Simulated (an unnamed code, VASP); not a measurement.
**SnTe in VASP and in the unnamed code**

Contents of INCAR:

```
ALGO = Normal
EDIFF = 1E-6
ENCUT = 520
GGA = PE
ISIF = 2
ISMEAR = 0
LASPH = T
LCHARG = F
LREAL = F
LWAVE = F
NBANDS = 17
NELM = 80
PREC = Accurate
SIGMA = 0.03
```

KPOINTS

```
k-points
0
Gamma
  10 10 10
```

Contents of POSCAR:

```
SnTe
1.0
    0.0000000000      3.2597131673      3.2597131673
    3.2597131673      0.0000000000      3.2597131673
    3.2597131673      3.2597131673      0.0000000000
Sn Te
1 1
Direct
    0.0057389344     -0.0057389344     -0.0057389344
    0.4946609020      0.5053390980      0.5053390980
```

Input for the unnamed code:

```yaml
crystal:
  lattice:
    - [0.0, 3.2597131673, 3.2597131673]
    - [3.2597131673, 0.0, 3.2597131673]
    - [3.2597131673, 3.2597131673, 0.0]
  atoms:
    - { symbol: Sn, position: [0.0057389344, -0.0057389344, -0.0057389344] }
    - { symbol: Te, position: [0.494660902, 0.505339098, 0.505339098] }
basis:
  ecutwfc: 420
kpoints:
  mp_grid: { grid: [10, 10, 10] }
hamiltonian:
  xc: pbe
scf:
  occupations: { method: gaussian, width: 0.03 }
output:
  forces: true
  stress: true
  eigenvalues: true
  write_density: true
  write_potential: true
  elf: true
  volumetric_format: npy
```

Change from the starting cell: mode 1 frozen in at -0.037 Å, equal normal strain along x, y and z +0.0167.

Alike in both runs: task single point; functional PBE; k mesh 10 × 10 × 10; occupations gaussian, width 0.03 eV; no spin polarisation.

```csv
,VASP,unnamed code
version,VASP 6.6.1,unnamed code
potentials or method,"VASP PAW PBE potentials, release 64 (Sn_d, Te)","scalar-relativistic, plane waves, PAW"
plane-wave cutoff (eV),520,420
valence electrons in the cell,20,30
```

The unnamed code gave:

| Quantity | Value |
| --- | --- |
| gap on the k mesh at the Fermi level (eV) | 0.25 |
| least direct gap on the mesh (eV) | 0.25 |
| pressure (GPa) | -1.8 |
| traceless stress, the component that is largest in VASP (GPa) | 0.07 |
| rms of the force components (eV/Å) | 0.025 |

Question: Estimate VASP's values.

Answer: gap on the k mesh at the Fermi level (eV): 0.26; least direct gap on the mesh (eV): 0.26; pressure (GPa): -1.8; traceless stress, the component that is largest in VASP (GPa): 0.07; rms of the force components (eV/Å): 0.024.

Atom by atom the forces differ by 0.001 eV/Å (rms over components). VASP's potentials hold 20 valence electrons a cell and the unnamed code's 30, so a difference there can come from the potentials and not from the codes.

Neither program's run includes spin-orbit coupling.

How long it took:

|  | VASP | unnamed code |
| --- | --- | --- |
| wall time | not given | 21 s |
| run on | 1 core | 1 thread |
| processor | Intel Xeon 6975P-C (Granite Rapids) | Arm Neoverse V1 |
| launch command | `mpirun -np 1 vasp_std > vasp.out` | `dft run input.yaml --threads 1 --pin off --max-ram 2048MiB --backend cpu --events-out ev --progress --plain --runs-dir out` |

Each run was timed once on a shared host, so it is rough. A time includes anything else that the run computed. The unnamed code was a development build. These times show the scale of the cost.
